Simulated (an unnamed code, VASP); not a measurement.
Two plane-wave programs on ZrTi2N3

```
Zr Ti N
1.0
    -1.55411    1.55411    6.57159
     1.55411   -1.55411    6.57159
     1.55411    1.55411   -6.57159
Zr Ti N
1 2 3
Direct
  0.00000 0.00000 0.00000
  0.67375 0.67375 0.00000
  0.32625 0.32625 0.00000
  0.16979 0.16979 0.00000
  0.83021 0.83021 0.00000
  0.50000 0.50000 0.00000
```

Alike in both runs: functional PBE; k mesh 16 × 16 × 16; occupations gaussian, width 0.1 eV; no spin polarisation.

The unnamed code relaxed the structure, and its values are those at the end. VASP's run is a single point on that final structure, the one shown.

```csv
,VASP,unnamed code
version,VASP 6.6.1,unnamed code
potentials or method,"VASP PAW PBE potentials, release 64 (Zr_sv, Ti_sv, N), cutoff 520 eV","scalar-relativistic, plane waves, PAW"
valence electrons in the cell,51,51
```

The unnamed code gave:

```
gap on the k mesh at the Fermi level (eV) : none
pressure (GPa)                            : 0.0
rms of the force components (eV/Å)        : 0.000
```

Question: Which values does VASP return?

Answer: gap on the k mesh at the Fermi level (eV): none; pressure (GPa): 0.4; rms of the force components (eV/Å): 0.006.

A gap of «none» marks a metal or a gap that the smearing closes.

Cost of the runs:

- unnamed code: 191 s of wall time on 1 thread of an Intel Xeon Platinum 8488C (Sapphire Rapids), started by `dft run input.yaml --threads 1 --pin off --max-ram 2560MiB --backend cpu --events-out ev --progress --plain --runs-dir out`.

Each run was timed once on a host shared with other jobs, which can slow it. The unnamed code's time covers its whole relaxation, of 5 steps. The unnamed code was a development build.
